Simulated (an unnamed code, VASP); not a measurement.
## CaO: VASP beside the unnamed code

The input INCAR:

```
SYSTEM = CaO
  PREC = Accurate
  ENCUT = 520
  EDIFF = 1E-6
  ISMEAR = 0
  SIGMA = 0.05
  LREAL = .FALSE.
  LASPH = .TRUE.
  NELM = 80
  ALGO = Normal
  ISIF = 2
  LWAVE = .FALSE.
  LCHARG = .FALSE.
  GGA = PE
  NBANDS = 24
```

Contents of KPOINTS:

```
regular mesh
0
G
  9 9 6
  0 0 0
```

POSCAR

```
CaO
1.0
    3.9919758245      0.0498996978      0.0000000000
   -1.9527735063      3.4322026264      0.0000000000
    0.0000000000      0.0000000000      4.7848400100
Ca O
2 2
Direct
    0.3333333333      0.6666666667      0.7500000000
    0.6666666667      0.3333333333      0.2500000000
    0.3333333333      0.6666666667      0.2500000000
    0.6666666667      0.3333333333      0.7500000000
```

Input for the unnamed code:

```yaml
crystal:
  lattice:
    - [3.9919758245, 0.0498996978, 0.0]
    - [-1.9527735063, 3.4322026264, 0.0]
    - [0.0, 0.0, 4.78484001]
  atoms:
    - { symbol: Ca, position: [0.3333333333, 0.6666666667, 0.75] }
    - { symbol: Ca, position: [0.6666666667, 0.3333333333, 0.25] }
    - { symbol: O, position: [0.3333333333, 0.6666666667, 0.25] }
    - { symbol: O, position: [0.6666666667, 0.3333333333, 0.75] }
basis:
  ecutwfc: 420
kpoints:
  mp_grid: { grid: [9, 9, 6] }
hamiltonian:
  xc: pbe
scf:
  occupations: { method: gaussian, width: 0.05 }
output:
  forces: true
  stress: true
  eigenvalues: true
```

Change from the starting cell: strain +0.0250 x Voigt [0, 0, 0, 0, 0, 1], atoms carried along.

Alike in both runs: task single point; functional PBE; k mesh 9 × 9 × 6; occupations gaussian, width 0.05 eV; no spin polarisation.

|  | VASP | unnamed code |
| --- | --- | --- |
| version | VASP 6.6.1 | unnamed code |
| potentials or method | VASP PAW PBE potentials, release 64 (Ca_sv, O) | scalar-relativistic, plane waves, PAW |
| plane-wave cutoff (eV) | 520 | 420 |
| valence electrons in the cell | 32 | 32 |

|  | VASP | unnamed code | unnamed code less VASP |
| --- | --- | --- | --- |
| gap on the k mesh at the Fermi level (eV) | 3.16 | 3.18 | +0.015 |
| least direct gap on the mesh (eV) | 3.16 | 3.18 | +0.015 |
| pressure (GPa) | 1.5 | 1.0 | -0.49 |
| traceless stress, the component that is largest in VASP (GPa) | -1.02 | -1.00 | +0.027 |
| rms of the force components (eV/Å) | 0.083 | 0.079 | -0.0043 |

Atom by atom the forces differ by 0.004 eV/Å (rms over components).
